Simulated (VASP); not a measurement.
# Cs2NiRhBr6 (a cell with a defect) in VASP: single point with PBE+U

Aim: the single point of Cs2NiRhBr6 (a cell with a defect) with PBE+U.

All numbers are computed with VASP 6.6.1; they aren't measurements. Logs are shortened: lines on timing, memory, paths and dates and some standing lists are left out, and cuts for length are marked.

### Step 1. The cell of the first run

The cell holds a defect, 10 atoms: a = 7.207 Å, b = 7.482 Å, c = 6.069 Å, α = 87.64°, β = 88.84°, γ = 118.99°.

### Step 2. Single point, PBE+U, collinear spin, ferromagnetic start

INCAR reads:

```
SYSTEM = Cs2NiRhBr6
PREC = Accurate
ENCUT = 520
EDIFF = 1E-7
ISMEAR = -5
SIGMA = 0.1
LREAL = .False.
LASPH = .True.
NELM = 150
ALGO = Normal
ISIF = 2
LWAVE = .False.
LCHARG = .False.
ISPIN = 2
MAGMOM = 0 0 1 2 0 0 0 0 0 0
LORBIT = 11
LMAXMIX = 4
LDAU = .True.
LDAUTYPE = 2
LDAUL = -1 2 2 -1
LDAUU = 0 2.77 6.66 0
LDAUJ = 0 0 0 0
LDAUPRINT = 1
GGA = PE
NBANDS = 58
NELECT = 86.0
```

KPOINTS reads:

```
regular mesh
0
Gamma
  3 3 3
  0 0 0
```

POSCAR reads:

```
Cs2NiRhBr6
1.0
    7.2068010000     -0.0141350000      0.0737480000
   -3.6156410000      6.5492000000      0.1504650000
    0.0615520000      0.1805470000      6.0661300000
Cs Rh Ni Br
2 1 1 6
Direct
    0.3307510000      0.6703930000      0.7341500000
    0.6791550000      0.3476430000      0.2481900000
    0.9990550000      0.9977800000      0.9982090000
    0.9982660000      0.0147360000      0.4850490000
    0.1631060000      0.3336140000      0.2382640000
    0.8213110000      0.1455930000      0.7458100000
    0.6686490000      0.8314120000      0.2535680000
    0.8535940000      0.6886900000      0.7434000000
    0.1667400000      0.8495640000      0.2571000000
    0.3105950000      0.1724780000      0.7543020000
```

Potentials or basis: VASP PAW PBE potentials, release 64 (Cs_sv, Rh_pv, Ni, Br).

Command:

```console
$ cat potpaw_PBE.64/Cs_sv/POTCAR potpaw_PBE.64/Rh_pv/POTCAR potpaw_PBE.64/Ni/POTCAR potpaw_PBE.64/Br/POTCAR > POTCAR
$ mpirun -np 1 vasp_std > vasp.out
```

OUTCAR:

```text
SYSTEM = Cs2NiRhBr6
   PREC = Accurate
   ENCUT = 520
   EDIFF = 1E-7
   ISMEAR = -5
   LREAL = .False.
   LASPH = .True.
   NELM = 150
   ISIF = 2
   ISPIN = 2
   LORBIT = 11
   GGA = PE
   NELECT = 86.0

 ion  position               nearest neighbor table
   1  0.331  0.670  0.734-
   2  0.679  0.348  0.248-
   3  0.999  0.998  0.998-  10 2.41   9 2.53   7 2.54   6 2.55   8 2.62   5 2.71   4 2.96   4 3.11

   4  0.998  0.015  0.485-   5 2.50   6 2.52   9 2.54   7 2.58   8 2.58  10 2.62   3 2.96   3 3.11

   5  0.163  0.334  0.238-   4 2.50   3 2.71
   6  0.821  0.146  0.746-   4 2.52   3 2.55
   7  0.669  0.831  0.254-   3 2.54   4 2.58
   8  0.854  0.689  0.743-   4 2.58   3 2.62
   9  0.167  0.850  0.257-   3 2.53   4 2.54
  10  0.311  0.172  0.754-   3 2.41   4 2.62

  LATTYP: Found a triclinic cell.
 ALAT       =     7.4601458544
 B/A-ratio  =     0.9660926646
 C/A-ratio  =     0.8135401744
 COS(alpha) =     0.0203104257
 COS(beta)  =     0.0609815162
 COS(gamma) =     0.4799427013

  Lattice vectors:

 A1 = (  -3.5911600000,  -6.5350650000,  -0.2242130000)
 A2 = (  -7.2068010000,   0.0141350000,  -0.0737480000)
 A3 = (  -0.0615520000,  -0.1805470000,  -6.0661300000)

Analysis of symmetry for initial positions (statically):
=====================================================================
 Subroutine PRICEL returns:
 Original cell was already a primitive cell.

 Routine SETGRP: Setting up the symmetry group for a
 triclinic supercell.

 Subroutine GETGRP returns: Found  1 space group operations
 (whereof  1 operations were pure point group operations)
 out of a pool of  2 trial point group operations.

The static configuration has the point symmetry C_1 .

Analysis of symmetry for dynamics (positions and initial velocities):
=====================================================================
 Subroutine PRICEL returns:
 Original cell was already a primitive cell.

 Routine SETGRP: Setting up the symmetry group for a
 triclinic supercell.

 Subroutine GETGRP returns: Found  1 space group operations
 (whereof  1 operations were pure point group operations)
 out of a pool of  2 trial point group operations.

The dynamic configuration has the point symmetry C_1 .

Analysis of structural, dynamic, and magnetic symmetry:
=====================================================================
 Subroutine PRICEL returns:
 Original cell was already a primitive cell.

 Routine SETGRP: Setting up the symmetry group for a
 triclinic supercell.

 Subroutine GETGRP returns: Found  1 space group operations
 (whereof  1 operations were pure point group operations)
 out of a pool of  2 trial point group operations.

The overall configuration has the point symmetry C_1 .

 Subroutine INISYM returns: Found  1 space group operations
 (whereof  1 operations are pure point group operations),
 and found     1 'primitive' translations

----------------------------------------------------------------------------------------

                                     Primitive cell

  volume of cell :     285.7301

  direct lattice vectors                    reciprocal lattice vectors
     7.206801000 -0.014135000  0.073748000     0.138946255  0.076793474 -0.003695478
    -3.615641000  6.549200000  0.150465000     0.000346690  0.152986495 -0.004556874
     0.061552000  0.180547000  6.066130000    -0.001697816 -0.004728299  0.165007704

  length of vectors
     7.207192187  7.482480885  6.069128360     0.158798476  0.153054739  0.165084166

  position of ions in fractional coordinates (direct lattice)
[... 140 lines left out ...]

spin component  2

  0.7125  0.0223  0.0009  0.2508  0.0067
  0.0223  0.4760  0.0060  0.0144  0.2921
  0.0009  0.0060  0.8894 -0.0036 -0.0069
  0.2508  0.0144 -0.0036  0.5318 -0.0425
  0.0067  0.2921 -0.0069 -0.0425  0.6859

 occupancies and eigenvectors

  o =  0.2637  v =  0.0000  0.0000  0.0000  0.0000  0.0000 -0.0912 -0.7878  0.0152  0.2179  0.5687      0.0000  0.0000  0.0000  0.0000  0.0000  0.0000  0.0000  0.0000  0.0000  0.0000
  o =  0.3588  v =  0.0000  0.0000  0.0000  0.0000  0.0000  0.5699 -0.2224 -0.0028 -0.7865  0.0846      0.0000  0.0000  0.0000  0.0000  0.0000  0.0000  0.0000  0.0000  0.0000  0.0000
  o =  0.4199  v =  0.5399 -0.1998 -0.0020 -0.8152  0.0638  0.0000  0.0000  0.0000  0.0000  0.0000      0.0000  0.0000  0.0000  0.0000  0.0000  0.0000  0.0000  0.0000  0.0000  0.0000
  o =  0.8883  v =  0.0000  0.0000  0.0000  0.0000  0.0000  0.3396  0.2380  0.8399  0.2062  0.2828      0.0000  0.0000  0.0000  0.0000  0.0000  0.0000  0.0000  0.0000  0.0000  0.0000
  o =  0.8909  v =  0.0000  0.0000  0.0000  0.0000  0.0000 -0.7415  0.0640  0.3578 -0.5387  0.1667      0.0000  0.0000  0.0000  0.0000  0.0000  0.0000  0.0000  0.0000  0.0000  0.0000
  o =  0.8929  v =  0.3785  0.2674  0.8104  0.2061  0.2931  0.0000  0.0000  0.0000  0.0000  0.0000      0.0000  0.0000  0.0000  0.0000  0.0000  0.0000  0.0000  0.0000  0.0000  0.0000
  o =  0.8941  v =  0.0000  0.0000  0.0000  0.0000  0.0000  0.0416  0.5188 -0.4077 -0.0345  0.7495      0.0000  0.0000  0.0000  0.0000  0.0000  0.0000  0.0000  0.0000  0.0000  0.0000
  o =  0.8960  v =  0.7469 -0.0984 -0.3819  0.5060 -0.1748  0.0000  0.0000  0.0000  0.0000  0.0000      0.0000  0.0000  0.0000  0.0000  0.0000  0.0000  0.0000  0.0000  0.0000  0.0000
  o =  0.8998  v =  0.0395  0.5052 -0.4425 -0.0388  0.7389  0.0000  0.0000  0.0000  0.0000  0.0000      0.0000  0.0000  0.0000  0.0000  0.0000  0.0000  0.0000  0.0000  0.0000  0.0000
  o =  0.9334  v = -0.0762 -0.7897  0.0394  0.1882  0.5775  0.0000  0.0000  0.0000  0.0000  0.0000      0.0000  0.0000  0.0000  0.0000  0.0000  0.0000  0.0000  0.0000  0.0000  0.0000

atom =   4  type =  3  l = 2

 onsite density matrix

spin component  1

  0.9734  0.0010 -0.0001  0.0184 -0.0008
  0.0010  0.9818  0.0017 -0.0018  0.0134
 -0.0001  0.0017  0.9624  0.0003 -0.0008
  0.0184 -0.0018  0.0003  0.9778 -0.0024
 -0.0008  0.0134 -0.0008 -0.0024  0.9714

spin component  2

  0.5432 -0.0689 -0.0005 -0.4409 -0.0060
 -0.0689  0.9581  0.0012 -0.0759  0.0086
 -0.0005  0.0012  0.9581  0.0005 -0.0021
 -0.4409 -0.0759  0.0005  0.4763 -0.0074
 -0.0060  0.0086 -0.0021 -0.0074  0.9669

 occupancies and eigenvectors

  o =  0.0558  v =  0.0000  0.0000  0.0000  0.0000  0.0000 -0.6754 -0.1128  0.0002 -0.7287 -0.0092      0.0000  0.0000  0.0000  0.0000  0.0000  0.0000  0.0000  0.0000  0.0000  0.0000
  o =  0.9518  v =  0.0000  0.0000  0.0000  0.0000  0.0000  0.7295 -0.0832  0.1407 -0.6635  0.0308      0.0000  0.0000  0.0000  0.0000  0.0000  0.0000  0.0000  0.0000  0.0000  0.0000
  o =  0.9561  v =  0.0000  0.0000  0.0000  0.0000  0.0000 -0.0858 -0.4118  0.7351  0.1370  0.5138      0.0000  0.0000  0.0000  0.0000  0.0000  0.0000  0.0000  0.0000  0.0000  0.0000
  o =  0.9569  v =  0.7421 -0.0913  0.0804 -0.6589  0.0182  0.0000  0.0000  0.0000  0.0000  0.0000      0.0000  0.0000  0.0000  0.0000  0.0000  0.0000  0.0000  0.0000  0.0000  0.0000
  o =  0.9607  v = -0.0576 -0.4235  0.6732  0.0925  0.5963  0.0000  0.0000  0.0000  0.0000  0.0000      0.0000  0.0000  0.0000  0.0000  0.0000  0.0000  0.0000  0.0000  0.0000  0.0000
  o =  0.9608  v =  0.0000  0.0000  0.0000  0.0000  0.0000  0.0605 -0.5025 -0.6628  0.0145  0.5517      0.0000  0.0000  0.0000  0.0000  0.0000  0.0000  0.0000  0.0000  0.0000  0.0000
  o =  0.9639  v = -0.0375  0.3594  0.7342 -0.0183 -0.5744  0.0000  0.0000  0.0000  0.0000  0.0000      0.0000  0.0000  0.0000  0.0000  0.0000  0.0000  0.0000  0.0000  0.0000  0.0000
  o =  0.9781  v =  0.0000  0.0000  0.0000  0.0000  0.0000  0.0274 -0.7472  0.0249  0.0986 -0.6562      0.0000  0.0000  0.0000  0.0000  0.0000  0.0000  0.0000  0.0000  0.0000  0.0000
  o =  0.9903  v =  0.3295  0.7568  0.0342  0.2838  0.4868  0.0000  0.0000  0.0000  0.0000  0.0000      0.0000  0.0000  0.0000  0.0000  0.0000  0.0000  0.0000  0.0000  0.0000  0.0000
  o =  0.9951  v = -0.5797  0.3321  0.0081 -0.6902  0.2779  0.0000  0.0000  0.0000  0.0000  0.0000      0.0000  0.0000  0.0000  0.0000  0.0000  0.0000  0.0000  0.0000  0.0000  0.0000

 number of electron      86.0000005 magnetization       1.9999981

 Free energy of the ion-electron system (eV)
  ---------------------------------------------------
  ext. energy  EPLUGINS =         0.00000000
  ---------------------------------------------------
  free energy    TOTEN  =       -25.53176454 eV

  energy without entropy =      -25.53176454  energy(sigma->0) =      -25.53176454

 E-fermi :   3.2223     XC(G=0):  -9.0225

 val. band max:        3.2211742813   @ k =   0.0000   0.0000   0.0000
 cond. band min:       3.6396540884   @ k =   0.3333   0.0000   0.3333
 fundamental gap:      0.4184798071
 Fermi energy:         3.2223166794

 spin component 1

 k-point     1 :       0.0000    0.0000    0.0000
  band No.  band energies     occupation
      1     -43.3492      1.00000
      2     -43.2049      1.00000
      3     -42.9560      1.00000
      4     -18.7266      1.00000
      5     -18.6599      1.00000
      6     -12.7785      1.00000
[... 801 lines left out ...]
     54       8.8216      0.00000
     55       8.9613      0.00000
 Fermi energy:         3.2223166794

 spin component 2

 k-point     1 :       0.0000    0.0000    0.0000
  band No.  band energies     occupation
      1     -43.0003      1.00000
      2     -42.6244      1.00000
      3     -42.0552      1.00000
      4     -18.7243      1.00000
      5     -18.6578      1.00000
      6     -12.7526      1.00000
[... 801 lines left out ...]
     54       8.8550      0.00000
     55       8.9777      0.00000
 [bands above 55 left out]

------------------------ aborting loop because EDIFF is reached ----------------------------------------

  FORCE on cell =-STRESS in cart. coord.  units (eV):
  Direction    XX          YY          ZZ          XY          YZ          ZX
  --------------------------------------------------------------------------------------
  -------------------------------------------------------------------------------------
  Total       15.4544722     15.1853291     16.3919376     -0.1314219     -0.5000135     -0.9052309
  in kB       86.6580094     85.1488410     91.9146682     -0.7369231     -2.8037302     -5.0759099
  external PRESSURE =      87.9071729 kB  Pullay stress =       0.0000000 kB

 VOLUME and BASIS-vectors are now :
 -----------------------------------------------------------------------------
  energy-cutoff  :      520.00
  volume of cell :      285.73
      direct lattice vectors                 reciprocal lattice vectors
     7.206801000 -0.014135000  0.073748000     0.138946255  0.076793474 -0.003695478
    -3.615641000  6.549200000  0.150465000     0.000346690  0.152986495 -0.004556874
     0.061552000  0.180547000  6.066130000    -0.001697816 -0.004728299  0.165007704

 POSITION                                       TOTAL-FORCE (eV/Angst)
 -----------------------------------------------------------------------------------
      0.00494      4.51841      4.57871         0.023634     -0.066677      0.188257
      3.65286      2.31199      1.60795        -0.066201     -0.043407     -0.070105
      3.65382      6.70076      6.27907        -0.732868     -0.023773      0.496282
      7.17088      0.16997      3.01821         0.022902     -0.018863      0.065084
     -0.01609      2.22562      1.50757        -0.026445      0.763700     -0.071994
      5.43852      1.07656      4.60666        -0.524820      0.376619      0.215895
      1.82834      5.48141      1.71259        -0.170100     -0.059470     -0.368392
      3.70738      4.63252      4.67614        -0.108340     -1.146075      0.165994
     -1.85423      5.60803      1.69973         0.643616     -0.172488     -0.329499
      1.66121      1.26139      4.62455         0.938624      0.390435     -0.291521
 -----------------------------------------------------------------------------------
    total drift:                               -0.000968     -0.000595      0.000017

  FREE ENERGIE OF THE ION-ELECTRON SYSTEM (eV)
  ---------------------------------------------------
  free  energy   TOTEN  =       -25.5317645409 eV

  energy  without entropy=      -25.5317645409  energy(sigma->0) =      -25.53176454

 total charge

# of ion       s       p       d       tot
------------------------------------------
    1        1.835   4.722   0.039   6.596
    2        1.834   4.722   0.037   6.592
    3        0.265   6.208   7.290  13.763
    4        0.274   0.291   8.736   9.301
    5        1.610   3.293   0.023   4.926
    6        1.610   3.290   0.025   4.925
    7        1.610   3.288   0.024   4.922
    8        1.612   3.296   0.024   4.931
    9        1.611   3.291   0.026   4.928
   10        1.611   3.292   0.031   4.934
--------------------------------------------------
tot         13.871  35.694  16.254  65.820

 magnetization (x)

# of ion       s       p       d       tot
------------------------------------------
    1        0.000   0.001   0.001   0.002
    2        0.000   0.001   0.001   0.002
    3        0.005   0.004   0.745   0.754
    4        0.005   0.004   0.963   0.972
    5        0.006   0.051   0.002   0.059
    6        0.003   0.016   0.002   0.022
    7        0.001   0.000   0.001   0.003
    8        0.007   0.055   0.002   0.065
    9        0.003   0.016   0.002   0.022
   10        0.002   0.000   0.001   0.003
--------------------------------------------------
tot          0.033   0.150   1.721   1.903
```

It took 51 min on 1 thread of Intel Xeon Platinum 8375C at 2.90GHz (Ice Lake), shared host; peak memory 0.72 GiB.

Results:

```yaml
Free_energy: -25.5318 eV
Largest_force: 1.163 eV/Å
Net_moment: 2.00 μB per cell
Site_moments: Cs +0.00; Rh +0.75; Ni +0.97; Br +0.06, +0.02, +0.00, +0.07 μB
Valence_electrons_inside_the_program's_atomic_spheres: Cs 6.60, 6.59; Rh 13.76; Ni 9.30; Br 4.93, 4.92
```

Forces in eV/Å, atoms in the order of the input:
```
Cs   0.024 -0.067  0.188
Cs  -0.066 -0.043 -0.070
Rh  -0.733 -0.024  0.496
Ni   0.023 -0.019  0.065
Br  -0.026  0.764 -0.072
Br  -0.525  0.377  0.216
Br  -0.170 -0.059 -0.368
Br  -0.108 -1.146  0.166
Br   0.644 -0.172 -0.329
Br   0.939  0.390 -0.292
```

Eigenvalues of the final occupation matrices:
```tsv
site	spin	trace	eigenvalues
site 3 d	1	4.04	0.42 0.89 0.90 0.90 0.93
site 3 d	2	3.30	0.26 0.36 0.89 0.89 0.89
site 4 d	1	4.87	0.96 0.96 0.96 0.99 1.00
site 4 d	2	3.90	0.06 0.95 0.96 0.96 0.98
```

Caveat: the cell carries a net charge on a neutralising background, which shifts energy and pressure; the cell is charged against a uniform background, so pressure and absolute levels hang on convention; spin-orbit coupling is left out, which moves the levels of the heavy elements.
